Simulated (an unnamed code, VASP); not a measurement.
**CuB3Os in VASP and in the unnamed code**

```
CELL_PARAMETERS angstrom
2.34386 1.35323 3.81897
-2.34386 1.35323 3.81897
0.00000 -2.70645 3.81897
ATOMIC_POSITIONS crystal
Cu 0.50000 0.50000 0.50000
Cu 0.00000 0.00000 0.00000
B 0.22500 0.27500 0.75000
B 0.27500 0.75000 0.22500
B 0.77500 0.72500 0.25000
B 0.25000 0.77500 0.72500
B 0.72500 0.25000 0.77500
B 0.75000 0.22500 0.27500
Os 0.75000 0.75000 0.75000
Os 0.25000 0.25000 0.25000
```

Alike in both runs: task relaxation of cell and atoms; functional PBE; k mesh 6 × 6 × 6; occupations gaussian, width 0.1 eV; no spin polarisation.

|  | VASP | unnamed code |
| --- | --- | --- |
| version | VASP 6.6.1 | unnamed code |
| potentials or method | VASP PAW PBE potentials, release 64 (Cu, B, Os), cutoff 600 eV | scalar-relativistic, plane waves, PAW |
| valence electrons in the cell | 56 | 88 |

```tsv
	VASP	unnamed code	unnamed code less VASP
gap on the k mesh at the Fermi level, each at its own relaxed structure (eV)	none	none	-
relaxed volume (Å³/atom)	9.87	9.87	0.000
relaxed length of the cell vector where the two differ most in proportion (Å)	4.753	4.754	+0.0010
```

A gap of «none» marks a metal or a gap that the smearing closes. VASP's potentials hold 56 valence electrons a cell and the unnamed code's 88, so a difference there can come from the potentials and not from the codes.

Spin-orbit coupling is off throughout. Noted on VASP's run: the volume moved by over 15 %.

Run times:

- unnamed code: 160 s of wall time on 1 thread of an Arm Neoverse V1, started by `dft run input.yaml --threads 1 --pin off --max-ram 2560MiB --backend cpu --events-out ev --progress --plain --runs-dir out`.

Each time is that of a single run on a shared host, so it is rough. The unnamed code's time covers its whole relaxation, of 14 steps. The unnamed code was a development build.
